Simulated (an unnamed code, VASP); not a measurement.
CuNiAu in VASP and in the unnamed code

INCAR

```
SYSTEM = CuNiAu
PREC     = Accurate       ! precision mode
ENCUT    = 600            ! plane-wave cutoff, eV
EDIFF    = 1E-6           ! SCF threshold, eV
ISMEAR   = 0              ! smearing method
SIGMA    = 0.1            ! smearing width, eV
LREAL    = .False.        ! projectors in reciprocal space
LASPH    = .True.         ! aspherical terms in the spheres
NELM     = 200            ! most SCF steps
ALGO     = Normal         ! electronic algorithm
ISIF     = 2              ! what is computed and relaxed
LWAVE    = .False.        ! write WAVECAR
LCHARG   = .False.        ! write CHGCAR
ISPIN    = 2              ! spin polarisation
MAGMOM   = 0 0 0          ! initial moments
LORBIT   = 11             ! projections on sites
LMAXMIX  = 4              ! l up to which the mixer works
GGA      = B5             ! functional
ALDAX    = 1.0          
AGGAX    = 1.0          
AGGAC    = 1.0          
ALDAC    = 0.0          
NBANDS   = 27             ! bands
GGA_COMPAT= .False.
```

File KPOINTS:

```
regular mesh
0
Gamma
  3 3 1
  0 0 0
```

Contents of POSCAR:

```
CuNiAu
1.0
    2.7458229106      0.0000000000      0.0000000000
   -1.3729114553      2.3779523948      0.0000000000
    0.0000000000      0.0000000000      6.3409791168
Cu Ni Au
1 1 1
Direct
    0.8280000000      0.9880000000      1.2659230000
    1.4946666667      1.3213333333      1.5662210000
    1.1613333333      1.6546666667      1.9128560000
```

Input for the unnamed code:

```yaml
crystal:
  lattice:
    - [2.7458229106, 0.0, 0.0]
    - [-1.3729114553, 2.3779523948, 0.0]
    - [0.0, 0.0, 6.3409791168]
  atoms:
    - { symbol: Cu, position: [0.828, 0.988, 1.265923] }
    - { symbol: Ni, position: [1.4946666667, 1.3213333333, 1.566221] }
    - { symbol: Au, position: [1.1613333333, 1.6546666667, 1.912856] }
basis:
  ecutwfc: 420
  xc_grid: 4
kpoints:
  mp_grid: { grid: [3, 3, 1] }
hamiltonian:
  xc: blyp
scf:
  occupations: { method: gaussian, width: 0.1 }
  mixing: { beta: 0.1 }
  initial_density: { chi_scale: 0, normalization: atom }
  max_iter: 100
output:
  forces: true
  stress: true
  eigenvalues: true
magnetization:
  spin_polarized: true
  initial_magnetization: 5.0
```

Alike in both runs: task single point; functional BLYP; k mesh 3 × 3 × 1; occupations gaussian, width 0.1 eV; collinear spin.

|  | VASP | unnamed code |
| --- | --- | --- |
| version | VASP 6.6.1 | unnamed code |
| potentials or method | VASP PAW PBE potentials, release 64 (Cu, Ni, Au), cutoff 600 eV | scalar-relativistic, plane waves, PAW |
| valence electrons in the cell | 32 | 56 |

|  | VASP | unnamed code | unnamed code less VASP |
| --- | --- | --- | --- |
| gap on the k mesh at the Fermi level (eV) | none | none | - |
| pressure (GPa) | 10.6 | 10.0 | -0.60 |
| traceless stress, the component that is largest in VASP (GPa) | -4.10 | -3.93 | +0.172 |
| rms of the force components (eV/Å) | 0.033 | 0.031 | -0.0018 |
| net moment per atom (μB) | 0.00 | 0.00 | 0.000 |

VASP's potentials were made for PBE, not for BLYP. Atom by atom the forces differ by 0.002 eV/Å (rms over components). A gap of «none» marks a metal or a gap that the smearing closes. VASP's potentials hold 32 valence electrons a cell and the unnamed code's 56, so a difference there can come from the potentials and not from the codes. The unnamed code's warnings: filled band counts differ across k points, given moment on shells, seeded moment not kept.

The k mesh is coarse, so the values compare programs but aren't converged. Neither program's run includes spin-orbit coupling.

Run times:

- unnamed code: 3.8 s of wall time on 1 thread (processor not recorded), started by `dft run input.yaml --threads 1 --pin off --max-ram 1331MiB --backend cpu --events-out ev --progress --plain --runs-dir out`.

Each time is that of a single run on a host shared with other jobs, which can slow it. A run may also have computed things that aren't shown. The unnamed code was a development build.
